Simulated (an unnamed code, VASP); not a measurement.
**Two plane-wave programs on FeW3Se8**

The input INCAR:

```
SYSTEM = FeW3Se8
PREC     = Accurate       ! precision mode
ENCUT    = 520            ! plane-wave cutoff, eV
EDIFF    = 1E-7           ! SCF threshold, eV
ISMEAR   = 0              ! smearing method
SIGMA    = 0.05           ! smearing width, eV
LREAL    = Auto         
LASPH    = .TRUE.         ! aspherical terms in the spheres
NELM     = 150            ! most SCF steps
ALGO     = Normal         ! electronic algorithm
ISIF     = 2              ! what is computed and relaxed
LWAVE    = .FALSE.        ! write WAVECAR
LCHARG   = .TRUE.         ! write CHGCAR
ISPIN    = 2              ! spin polarisation
MAGMOM   = 2.17 -2.17 -0.02 -0.03 -0.02 0.02 0.02 0.03 0.01 0.01 0.01 0.01 -0.01 -0.01 -0.01 -0.01 0.01 0.01 0.01 0.01 -0.01 -0.01 -0.01 -0.01 ! initial moments
LORBIT   = 11             ! projections on sites
LMAXMIX  = 4              ! l up to which the mixer works
GGA      = PS             ! functional
LELF     = .TRUE.         ! ELF
LVHAR    = .TRUE.       
NBANDS   = 120            ! bands
LUSENCCL = .FALSE.
```

Contents of KPOINTS:

```
regular mesh
0
G
  3 3 2
  0 0 0
```

The input POSCAR:

```
FeW3Se8
1.0
    6.5799969000      0.0000000000      0.0000000000
   -3.2899985000      5.6984445000      0.0000000000
    0.0000000000      0.0000000000     12.9700000000
Fe W Se
2 6 16
Direct
    0.1692372192      0.3421101422      0.2497286309
    0.3350807218      0.1648384281      0.7496313223
    0.1659761925      0.8326171651      0.2497396291
    0.6646567471      0.3305759986      0.2497550485
    0.6652153227      0.8325629812      0.2497642327
    0.3329529094      0.6654213286      0.7496579791
    0.8339971795      0.1664718283      0.7496903644
    0.8340717168      0.6651235551      0.7496419673
    0.1684530634      0.3310372453      0.6229887147
    0.1673988872      0.8326193768      0.6223404954
    0.6666810468      0.3317610711      0.6223619150
    0.6671186974      0.8324331285      0.6215460384
    0.3301870967      0.1686105457      0.1233922688
    0.3344510351      0.6707143026      0.1215747954
    0.8352677514      0.1677255171      0.1229481443
    0.8317481591      0.6648446680      0.1216485608
    0.1683463486      0.3312803602      0.8764307298
    0.1673303351      0.8326187156      0.8769335440
    0.6665791997      0.3318532286      0.8769442831
    0.6670217941      0.8322601501      0.8777853668
    0.3299647560      0.1688404881      0.3760438635
    0.3344410268      0.6708420838      0.3779314257
    0.8353903413      0.1679210890      0.3765569990
    0.8318705069      0.6649110040      0.3778534753
```

Input for the unnamed code:

```yaml
crystal:
  lattice:
    - [6.5799969, 0.0, 0.0]
    - [-3.2899985, 5.6984445, 0.0]
    - [0.0, 0.0, 12.97]
  atoms:
    - { symbol: Fe, position: [0.1692372192, 0.3421101422, 0.2497286309], spin: 2.16 }
    - { symbol: W, position: [0.1659761925, 0.8326171651, 0.2497396291] }
    - { symbol: W, position: [0.6646567471, 0.3305759986, 0.2497550485] }
    - { symbol: W, position: [0.6652153227, 0.8325629812, 0.2497642327] }
    - { symbol: Fe, position: [0.3350807218, 0.1648384281, 0.7496313223], spin: -0.87 }
    - { symbol: W, position: [0.3329529094, 0.6654213286, 0.7496579791] }
    - { symbol: W, position: [0.8339971795, 0.1664718283, 0.7496903644] }
    - { symbol: W, position: [0.8340717168, 0.6651235551, 0.7496419673] }
    - { symbol: Se, position: [0.1684530634, 0.3310372453, 0.6229887147] }
    - { symbol: Se, position: [0.1673988872, 0.8326193768, 0.6223404954] }
    - { symbol: Se, position: [0.6666810468, 0.3317610711, 0.622361915] }
    - { symbol: Se, position: [0.6671186974, 0.8324331285, 0.6215460384] }
    - { symbol: Se, position: [0.3301870967, 0.1686105457, 0.1233922688] }
    - { symbol: Se, position: [0.3344510351, 0.6707143026, 0.1215747954] }
    - { symbol: Se, position: [0.8352677514, 0.1677255171, 0.1229481443] }
    - { symbol: Se, position: [0.8317481591, 0.664844668, 0.1216485608] }
    - { symbol: Se, position: [0.1683463486, 0.3312803602, 0.8764307298] }
    - { symbol: Se, position: [0.1673303351, 0.8326187156, 0.876933544] }
    - { symbol: Se, position: [0.6665791997, 0.3318532286, 0.8769442831] }
    - { symbol: Se, position: [0.6670217941, 0.8322601501, 0.8777853668] }
    - { symbol: Se, position: [0.329964756, 0.1688404881, 0.3760438635] }
    - { symbol: Se, position: [0.3344410268, 0.6708420838, 0.3779314257] }
    - { symbol: Se, position: [0.8353903413, 0.167921089, 0.376556999] }
    - { symbol: Se, position: [0.8318705069, 0.664911004, 0.3778534753] }
basis:
  ecutwfc: 420
  ecutrho_ratio: 4
kpoints:
  mp_grid: { grid: [3, 3, 2] }
hamiltonian:
  xc: pbesol
scf:
  occupations: { method: gaussian, width: 0.05 }
  lower_state_search: "off"
  max_iter: 150
output:
  forces: true
  stress: true
  eigenvalues: true
  populations: true
  hubbard: { sites: [{ site: 0, l: d }, { site: 4, l: d }] }
magnetization:
  spin_polarized: true
  spin_locking: { lock_spins: true, n_iters: 12 }
```

Alike in both runs: task single point; functional PBEsol; k mesh 3 × 3 × 2; occupations gaussian, width 0.05 eV; collinear spin.

```csv
,VASP,unnamed code
version,VASP 6.6.1,unnamed code
potentials or method,"VASP PAW PBE potentials, release 64 (Fe, W_sv, Se)","scalar-relativistic, plane waves, PAW"
plane-wave cutoff (eV),520,420
valence electrons in the cell,196,372
```

|  | VASP | unnamed code | unnamed code less VASP |
| --- | --- | --- | --- |
| gap on the k mesh at the Fermi level (eV) | 0.22 | 0.22 | 0.000 |
| least direct gap on the mesh (eV) | 0.23 | 0.23 | -0.001 |
| pressure (GPa) | -1.2 | -1.5 | -0.33 |
| rms of the force components (eV/Å) | 0.165 | 0.171 | +0.0062 |
| net moment per atom (μB) | 0.00 | 0.00 | 0.000 |
| size of the moment on the site where the two differ most (μB) | 2.16 | 2.17 | +0.014 |

VASP's potentials were made for PBE, not for PBEsol. Site moments also hang on the region over which each program counts them. VASP's potentials hold 196 valence electrons a cell and the unnamed code's 372, so a difference there can come from the potentials and not from the codes. The unnamed code's warnings: stress scf threshold loose.

Neither program's run includes spin-orbit coupling.

Cost of the runs:

|  | unnamed code | VASP |
| --- | --- | --- |
| wall time | 143 s | not given |
| run on | 8 threads | 1 MPI rank |
| processor | Arm Neoverse V1 | AMD EPYC 7R13 (Zen 3) |
| GPUs | none | 1 NVIDIA H100 GPU |
| launch command | `dft run input.yaml --threads 8 --pin off --max-ram 20480MiB --backend cpu --events-out ev --progress --plain --runs-dir out` | `mpirun -np 1 vasp_std > vasp.out` |

Each time is that of a single run on a host shared with other jobs, which can slow it. A time includes anything else that the run computed. The unnamed code was a development build.
